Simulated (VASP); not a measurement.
# WS2 in VASP: single point with PBEsol

Aim: the single point of WS2 with PBEsol.

Everything below comes from runs of VASP 6.6.1. Logs are shortened: lines on timing, memory, paths and dates and some standing lists are left out, and cuts for length are marked.

### Step 1. The cell of the first run

The cell holds a slab with vacuum, 9 atoms: a = 3.189 Å, b = 3.193 Å, c = 28.535 Å, α = 90.09°, β = 89.66°, γ = 120.84°.

### Step 2. Single point, PBEsol

INCAR

```
SYSTEM = WS2
PREC = Accurate
ENCUT = 520
EDIFF = 1E-6
ISMEAR = 0
SIGMA = 0.02
LREAL = .False.
LASPH = .True.
NELM = 60
ALGO = Normal
ISIF = 2
LWAVE = .False.
LCHARG = .False.
GGA = PS
NBANDS = 49
```

KPOINTS

```
Automatic mesh
0
Gamma
  6 6 1
  0 0 0
```

POSCAR

```
WS2
1.0
    3.1892799466     -0.0245418244      0.0094448765
   -1.6158938167      2.7543110097     -0.0025461153
    0.0846645158      0.0225267146     28.5350036133
W S
3 6
Direct
    0.6849739743      0.3556432144      0.6623338414
    0.2963177032      0.6623619500      0.8830899239
    0.3399290225      0.6730352715      0.4374114061
    0.6327730888      0.2488294943      0.9405734841
    0.7096741604      0.3845132672      0.4920804753
    0.3861498754      0.6828011494      0.7121668778
    0.6191007761      0.3198080881      0.8310202070
    0.6804408431      0.3275026004      0.3819416202
    0.3668654855      0.7075846502      0.6078080724
```

Potentials or basis: VASP PAW PBE potentials, release 64 (W_sv, S).

Run with:

```bash
$ cat potpaw_PBE.64/W_sv/POTCAR potpaw_PBE.64/S/POTCAR > POTCAR
$ mpirun -np 1 vasp_std > vasp.out
```

OUTCAR:

```text
SYSTEM = WS2
   PREC = Accurate
   ENCUT = 520
   EDIFF = 1E-6
   ISMEAR = 0
   LREAL = .False.
   LASPH = .True.
   NELM = 60
   ISIF = 2
   GGA = PS

 ion  position               nearest neighbor table
   1  0.685  0.356  0.662-   6 2.24   6 2.33   9 2.36   6 2.40   9 2.42   9 2.43
   2  0.296  0.662  0.883-   4 2.30   7 2.33   7 2.37   7 2.38   4 2.45   4 2.66
   3  0.340  0.673  0.437-   5 2.32   8 2.39   8 2.41   5 2.41   8 2.47   5 2.50
   4  0.633  0.249  0.941-   2 2.30   2 2.45   2 2.66
   5  0.710  0.385  0.492-   3 2.32   3 2.41   3 2.50
   6  0.386  0.683  0.712-   1 2.24   1 2.33   1 2.40
   7  0.619  0.320  0.831-   2 2.33   2 2.37   2 2.38
   8  0.680  0.328  0.382-   3 2.39   3 2.41   3 2.47
   9  0.367  0.708  0.608-   1 2.36   1 2.42   1 2.43

  LATTYP: Found a triclinic cell.
 ALAT       =     3.1893883559
 B/A-ratio  =     1.0012354673
 C/A-ratio  =     8.9468998197
 COS(alpha) =     0.0016177935
 COS(beta)  =     0.0059221814
 COS(gamma) =     0.5126438708

  Lattice vectors:

 A1 = (  -3.1892799466,   0.0245418244,  -0.0094448765)
 A2 = (  -1.6158938167,   2.7543110097,  -0.0025461153)
 A3 = (  -0.0846645158,  -0.0225267146, -28.5350036133)

Analysis of symmetry for initial positions (statically):
=====================================================================
 Subroutine PRICEL returns:
 Original cell was already a primitive cell.

 Routine SETGRP: Setting up the symmetry group for a
 triclinic supercell.

 Subroutine GETGRP returns: Found  1 space group operations
 (whereof  1 operations were pure point group operations)
 out of a pool of  2 trial point group operations.

The static configuration has the point symmetry C_1 .

Analysis of symmetry for dynamics (positions and initial velocities):
=====================================================================
 Subroutine PRICEL returns:
 Original cell was already a primitive cell.

 Routine SETGRP: Setting up the symmetry group for a
 triclinic supercell.

 Subroutine GETGRP returns: Found  1 space group operations
 (whereof  1 operations were pure point group operations)
 out of a pool of  2 trial point group operations.

The dynamic configuration has the point symmetry C_1 .

 Subroutine INISYM returns: Found  1 space group operations
 (whereof  1 operations are pure point group operations),
 and found     1 'primitive' translations

----------------------------------------------------------------------------------------

                                     Primitive cell

  volume of cell :     249.5252

  direct lattice vectors                    reciprocal lattice vectors
     3.189279947 -0.024541824  0.009444876     0.314975563  0.184788251 -0.001080425
    -1.615893817  2.754311010 -0.002546115     0.002807387  0.364713964 -0.000296250
     0.084664516  0.022526715 28.535003613    -0.000104004 -0.000028621  0.035045009

  length of vectors
     3.189388356  3.193328741 28.535138106     0.365181420  0.364724889  0.035045175

  position of ions in fractional coordinates (direct lattice)
     0.684973974  0.355643214  0.662333841
     0.296317703  0.662361950  0.883089924
     0.339929023  0.673035271  0.437411406
     0.632773089  0.248829494  0.940573484
     0.709674160  0.384513267  0.492080475
     0.386149875  0.682801149  0.712166878
     0.619100776  0.319808088  0.831020207
     0.680440843  0.327502600  0.381941620
     0.366865486  0.707584650  0.607808072

  ion indices of the primitive-cell ions
   primitive index   ion index
                 1           1
                 2           2
                 3           3
                 4           4
                 5           5
                 6           6
                 7           7
                 8           8
                 9           9

----------------------------------------------------------------------------------------

 KPOINTS: Automatic mesh

Automatic generation of k-mesh.
 Grid dimensions read from file:
 generate k-points for:    6    6    1

 Generating k-lattice:

  Cartesian coordinates                     Fractional coordinates (reciprocal lattice)
     0.052495927  0.030798042 -0.000180071     0.166666667  0.000000000  0.000000000
     0.000467898  0.060785661 -0.000049375    -0.000000000  0.166666667  0.000000000
    -0.000104004 -0.000028621  0.035045009    -0.000000000  0.000000000  1.000000000

  Length of vectors
     0.060863570  0.060787481  0.035045175

  Shift w.r.t. Gamma in fractional coordinates (k-lattice)
     0.000000000  0.000000000  0.000000000

 Subroutine IBZKPT returns following result:
 ===========================================

 Found     20 irreducible k-points:

 Following reciprocal coordinates:
            Coordinates               Weight
  0.000000  0.000000  0.000000      1.000000
  0.166667  0.000000 -0.000000      2.000000
  0.333333  0.000000  0.000000      2.000000
  0.500000 -0.000000 -0.000000      1.000000
 -0.000000  0.166667 -0.000000      2.000000
  0.166667  0.166667 -0.000000      2.000000
[... 12 lines left out ...]
  0.333333  0.500000  0.000000      2.000000
  0.500000  0.500000 -0.000000      1.000000
   k-points           NKPTS =     20   k-points in BZ     NKDIM =     20   number of bands    NBANDS=     49
   number of dos      NEDOS =    301   number of ions     NIONS =      9
   total plane-waves  NPLWV = 124416
   dimension x,y,z NGX =    24 NGY =   24 NGZ =  216
   dimension x,y,z NGXF=    48 NGYF=   48 NGZF=  432
   ions per type =               3   6
   NGX,Y,Z   is equivalent  to a cutoff of  12.51, 12.49, 12.58 a.u.
   NGXF,Y,Z  is equivalent  to a cutoff of  25.02, 24.99, 25.17 a.u.
 SYSTEM =  WS2
   PREC   = accura    normal or accurate (medium, high low for compatibility)
   ISTART =      0    job   : 0-new  1-cont  2-samecut
   ICHARG =      2    charge: 1-file 2-atom 10-const
   ISPIN  =      1    spin polarized calculation?
   LNONCOLLINEAR =      F non collinear calculations
   LSORBIT =      F    spin-orbit coupling
   LASPH  =      T    aspherical Exc in radial PAW
   ENCUT  =  520.0 eV  38.22 Ry    6.18 a.u.   5.93  5.94 53.06*2*pi/ulx,y,z
   NELM   =     60;   NELMIN=  2; NELMDL= -5     # of ELM steps
   EDIFF  = 0.1E-05   stopping-criterion for ELM
   LREAL  =      F    real-space projection
[... 7 lines left out ...]
   TEBEG  =    0.0;   TEEND  =   0.0 temperature during run
   PSTRESS=    0.0 pullay stress
   NELECT =      78.0000    total number of electrons
   NUPDOWN=      -1.0000    fix difference up-down
   EMIN   =  10.00;   EMAX   =-10.00  energy-range for DOS
   EFERMI =   0.00;   METHOD = LEGACY
   ISMEAR =     0;   SIGMA  =   0.02  broadening in eV -4-tet -1-fermi 0-gaus
   EFERMI_NEDOS =   21; number of points for ismear=-14 and -15
   IALGO  =     38    algorithm
   IMIX   =      4    mixing-type and parameters
     AMIX     =   0.40;   BMIX     =  1.00
     AMIX_MAG =   1.60;   BMIX_MAG =  1.00
  volume/ion in A,a.u.               =      27.73       187.10
  Fermi-wavevector in a.u.,A,eV,Ry     =   1.111053  2.099586 16.795569  1.234440
  Thomas-Fermi vector in A             =   2.247612
   LORBIT       =      0    0 simple, 1 ext, 2 COOP (PROOUT), +10 PAW based schemes
   GGA     = PS    functional components
   LHFCALC =     F    Hartree Fock is set to
   AEXX    =    0.0000 exact exchange contribution
   IVDW    =     0    specifies the selected vdW correction
   LEPSILON=     F    determine dielectric tensor
   LRPA    =     F    only Hartree local field effects (RPA)
 non-spin polarized calculation
 Gauss-broadening in eV      SIGMA  =   0.02
  energy-cutoff  :      520.00
  volume of cell :      249.53
 maximum number of plane-waves:      6770
   NGX = 11   NGY = 11   NGZ =107

 number of electron      77.9999997 magnetization

 Free energy of the ion-electron system (eV)
  ---------------------------------------------------
  ext. energy  EPLUGINS =         0.00000000
  ---------------------------------------------------
  free energy    TOTEN  =       -74.93971699 eV

  energy without entropy =      -74.93971699  energy(sigma->0) =      -74.93971699

 E-fermi :   3.0639     XC(G=0):  -7.5267

 val. band max:        2.9361586280   @ k =   0.0000   0.0000   0.0000
 cond. band min:       3.7001842421   @ k =   0.3333   0.3333  -0.0000
 fundamental gap:      0.7640256140
 Fermi energy:         3.0638804532

 k-point     1 :       0.0000    0.0000    0.0000
  band No.  band energies     occupation
      1     -71.7264      2.00000
      2     -71.6758      2.00000
      3     -71.6379      2.00000
      4     -35.9833      2.00000
      5     -35.9767      2.00000
      6     -35.9209      2.00000
[... 41 lines left out ...]
     48       5.6956      0.00000
     49       5.7690      0.00000

 k-point     2 :       0.1667    0.0000   -0.0000
  band No.  band energies     occupation
      1     -71.7219      2.00000
      2     -71.6712      2.00000
      3     -71.6334      2.00000
      4     -35.9672      2.00000
      5     -35.9614      2.00000
      6     -35.9055      2.00000
[... 41 lines left out ...]
     48       5.6353      0.00000
     49       5.6552      0.00000

 k-point     3 :       0.3333    0.0000    0.0000
  band No.  band energies     occupation
      1     -71.7130      2.00000
      2     -71.6620      2.00000
      3     -71.6245      2.00000
      4     -36.0799      2.00000
      5     -36.0738      2.00000
      6     -35.9918      2.00000
[... 873 lines left out ...]
     48       6.2941      0.00000
     49       6.8600      0.00000

 k-point    20 :       0.5000    0.5000   -0.0000
  band No.  band energies     occupation
      1     -71.7103      2.00000
      2     -71.6588      2.00000
      3     -71.6218      2.00000
      4     -36.2137      2.00000
      5     -36.1533      2.00000
      6     -36.0746      2.00000
[... 41 lines left out ...]
     48       6.4041      0.00000
     49       7.0237      0.00000

------------------------ aborting loop because EDIFF is reached ----------------------------------------

  FORCE on cell =-STRESS in cart. coord.  units (eV):
  Direction    XX          YY          ZZ          XY          YZ          ZX
  --------------------------------------------------------------------------------------
  -------------------------------------------------------------------------------------
  Total       -1.2944954      0.5894503      5.2147793      0.8559574      1.6199102     -4.5671537
  in kB       -8.3118312      3.7848042     33.4836004      5.4960208     10.4012888    -29.3252583
  external PRESSURE =       9.6521911 kB  Pullay stress =       0.0000000 kB

 VOLUME and BASIS-vectors are now :
 -----------------------------------------------------------------------------
  energy-cutoff  :      520.00
  volume of cell :      249.53
      direct lattice vectors                 reciprocal lattice vectors
     3.189279947 -0.024541824  0.009444876     0.314975563  0.184788251 -0.001080425
    -1.615893817  2.754311010 -0.002546115     0.002807387  0.364713964 -0.000296250
     0.084664516  0.022526715 28.535003613    -0.000104004 -0.000028621  0.035045009

 POSITION                                       TOTAL-FORCE (eV/Angst)
 -----------------------------------------------------------------------------------
      1.66597      0.97766     18.90526         1.864814      0.262416     -2.626712
     -0.05050      1.83697     25.20009         0.808454     -2.313480      1.715901
      0.03361      1.85526     12.48303         1.047570      0.823794     -0.535519
      1.69564      0.69101     26.84461        -0.914196      1.938102     -0.506273
      1.68368      1.05274     14.04724        -0.709519     -1.156449      0.128634
      0.18850      1.88721     20.32359        -1.775622      0.307396      3.031790
      1.52807      0.88438     23.71820         0.114279      0.376204     -1.220160
      1.67324      0.89395     10.90430        -0.337400      0.333117      0.419546
      0.07811      1.95360     17.34547        -0.098380     -0.571098     -0.407207
 -----------------------------------------------------------------------------------
    total drift:                                0.000339     -0.000100      0.000053

  FREE ENERGIE OF THE ION-ELECTRON SYSTEM (eV)
  ---------------------------------------------------
  free  energy   TOTEN  =       -74.9397169937 eV

  energy  without entropy=      -74.9397169937  energy(sigma->0) =      -74.93971699
```

It took 12 min on 1 thread of Intel Xeon 8259CL, shared host; peak memory 0.45 GiB.

What came out:

- Free energy: -74.9397 eV
- Largest force: 3.527 eV/Å
- Band gap on the k mesh: 0.76 eV (least direct gap 1.18 eV)

Forces in eV/Å, atoms in the order of the input:
```
W    1.865  0.262 -2.627
W    0.808 -2.313  1.716
W    1.048  0.824 -0.536
S   -0.914  1.938 -0.506
S   -0.710 -1.156  0.129
S   -1.776  0.307  3.032
S    0.114  0.376 -1.220
S   -0.337  0.333  0.420
S   -0.098 -0.571 -0.407
```

Caveat: there is no dipole correction, which matters where the two faces differ; the PAW data sets were made with another functional, which shifts forces and pressure a little; spin-orbit coupling is left out, which moves the levels of the heavy elements.
